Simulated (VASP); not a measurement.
Write the native input for VASP 6.6.1 that does the following.

* Task: single point
* Functional: r2SCAN
* Dispersion: rVV10
* Potentials or basis: VASP PAW PBE potentials, release 64 (Si, W_sv)
* Cutoff: 550 eV
* k mesh: 18 × 18 × 18
* Occupations: gaussian, width 0.1 eV
* Spin: no spin polarisation
* Dipole correction: no
* Further INCAR settings: ALGO = Normal; EDIFF = 1e-06; NBANDS = 18

The system is Si2W.

```xyz
3
Lattice="-1.6031 1.6031 3.8988 1.6031 -1.6031 3.8988 1.6031 1.6031 -3.8988" Properties=species:S:1:pos:R:3 pbc="T T T"
Si    0.0000    0.0000    2.6102
Si    0.0000    0.0000    5.1875
W     0.0000    0.0000    0.0000
```

The input as run:

POSCAR

```
Si2W
1.0
   -1.6030792292      1.6030792292      3.8988286140
    1.6030792292     -1.6030792292      3.8988286140
    1.6030792292      1.6030792292     -3.8988286140
Si W
2 1
Direct
    0.3347405802      0.3347405802      0.0000000000
    0.6652594198      0.6652594198      0.0000000000
    0.0000000000      0.0000000000      0.0000000000
```

INCAR.step1

```
  PREC = Accurate
  ENCUT = 550
  ISMEAR = 0
  SIGMA = 0.1
  LREAL = F
  LASPH = T
  NELM = 120
  NBANDS = 18
  GGA = PE
  ALGO = Normal
  EDIFF = 1E-5
  LWAVE = T
  LCHARG = F
  GGA_COMPAT = F
```

INCAR.step2

```
  PREC = Accurate
  ENCUT = 550
  EDIFF = 1E-6
  ISMEAR = 0
  SIGMA = 0.1
  LREAL = F
  LASPH = T
  NELM = 120
  ALGO = Normal
  ISIF = 2
  LWAVE = F
  LCHARG = F
  METAGGA = R2SCAN
  LMIXTAU = T
  LUSE_VDW = T
  IVDW_NL = 2
  BPARAM = 11.95
  CPARAM = 0.0093
  NBANDS = 18
  ISTART = 1
  GGA_COMPAT = F
```

KPOINTS

```
regular mesh
0
Gamma
  18 18 18
```

Potentials or basis: VASP PAW PBE potentials, release 64 (Si, W_sv).

Command:

```bash
$ cat potpaw_PBE.64/Si/POTCAR potpaw_PBE.64/W_sv/POTCAR > POTCAR
$ cp INCAR.step1 INCAR
$ mpirun -np 1 vasp_std > vasp.out
$ cp INCAR.step2 INCAR
$ mpirun -np 1 vasp_std > vasp.out
```

It gave:

```yaml
Pressure: 0.4 GPa
Largest_force: 0.010 eV/Å
Band_gap_on_the_k_mesh: zero (bands 11 and 12 overlap by 1.31 eV)
```

Caveat: the PAW data sets were made with another functional, which shifts forces and pressure a little; spin-orbit coupling is left out, which moves the levels of the heavy elements.

Run time: 71 min on 1 thread of Oxide Virtual Turin-like Processor (shared host), peak memory 0.63 GiB.
